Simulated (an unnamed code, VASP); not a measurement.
## Two plane-wave programs on TiO2

```xyz
6
Lattice="2.6655 -2.6656 -0.0197 2.6655 2.6656 -0.0197 -2.6291 0.0000 4.7959" Properties=species:S:1:pos:R:3 pbc="T T T"
Ti    2.0082    1.9990    1.1792
Ti    0.6937   -1.9990    3.5772
O    -0.6419   -0.6660    3.1812
O     3.3438    0.6660    1.5752
O     2.0293   -0.6660    3.9731
O     0.6726    0.6660    0.7833
```

Alike in both runs: functional PBEsol; k mesh 8 × 8 × 6; occupations gaussian, width 0.02 eV; no spin polarisation.

The unnamed code relaxed the structure, and its values are those at the end. VASP's run is a single point on that final structure, the one shown.

|  | VASP | unnamed code |
| --- | --- | --- |
| version | VASP 6.6.1 | unnamed code |
| potentials or method | VASP PAW PBE potentials, release 64 (Ti_sv, O) | scalar-relativistic, plane waves, PAW |
| plane-wave cutoff (eV) | 600 | 420 |
| valence electrons in the cell | 48 | 48 |

VASP gave:

| Item | Value |
| --- | --- |
| gap on the k mesh at the Fermi level (eV) | 2.13 |
| least direct gap on the mesh (eV) | 2.43 |
| pressure (GPa) | 0.5 |
| rms of the force components (eV/Å) | 0.009 |

Question: Estimate the unnamed code's values.

Answer: gap on the k mesh at the Fermi level (eV): 2.15; least direct gap on the mesh (eV): 2.45; pressure (GPa): 0.0; rms of the force components (eV/Å): 0.000.

VASP's potentials were made for PBE, not for PBEsol. With one functional, cell and mesh, what is left measures potentials, basis and numerics.

How long it took:

- unnamed code: 88 s of wall time on 1 thread of a virtual AMD Turin (Zen 5), started by `dft run input.yaml --threads 1 --pin off --max-ram 2560MiB --backend cpu --events-out ev --progress --plain --runs-dir out`.

Each time is that of a single run on a host shared with other jobs, which can slow it. The unnamed code's time covers its whole relaxation, of 9 steps. The unnamed code was a development build.
